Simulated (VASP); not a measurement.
Here is a VASP 6.6.1 calculation.

File INCAR:

```
SYSTEM = GaN
  PREC = Accurate
  ENCUT = 600
  EDIFF = 1E-6
  ISMEAR = 0
  SIGMA = 0.01
  LREAL = .False.
  LASPH = .True.
  NELM = 120
  ALGO = Normal
  ISIF = 2
  LWAVE = .False.
  LCHARG = .False.
  GGA = PE
  NBANDS = 16
  GGA_COMPAT = .False.
```

KPOINTS

```
Automatic mesh
0
Gamma
  4 4 4
  0 0 0
```

Contents of POSCAR:

```
GaN
1.0
    0.0000000000      2.2489525415      2.2489525415
    2.2489525415      0.0000000000      2.2489525415
    2.2489525415      2.2489525415      0.0000000000
Ga N
1 1
Direct
    0.0000000000      0.0000000000      0.0000000000
    0.2500000000      0.2500000000      0.2500000000
```

Potentials or basis: VASP PAW PBE potentials, release 64 (Ga_d, N).

The run is started by

```bash
$ cat potpaw_PBE.64/Ga_d/POTCAR potpaw_PBE.64/N/POTCAR > POTCAR
$ mpirun -np 1 vasp_std > vasp.out
```

Question: What does it give for the pressure?

Answer: 6.1 GPa.

Question: Estimate the band gap on the k mesh.

Answer: 1.74 eV, direct.

Caveat: the k points lie up to 0.60 Å⁻¹ apart. As with any semilocal functional, this PBE gap is likely too small.

The PBE single point behind this (2 atoms in its input) needed 4.6 s of wall time on one MPI rank of Intel Xeon Platinum 8488C (Sapphire Rapids). The host was shared with other jobs, which can slow a run.
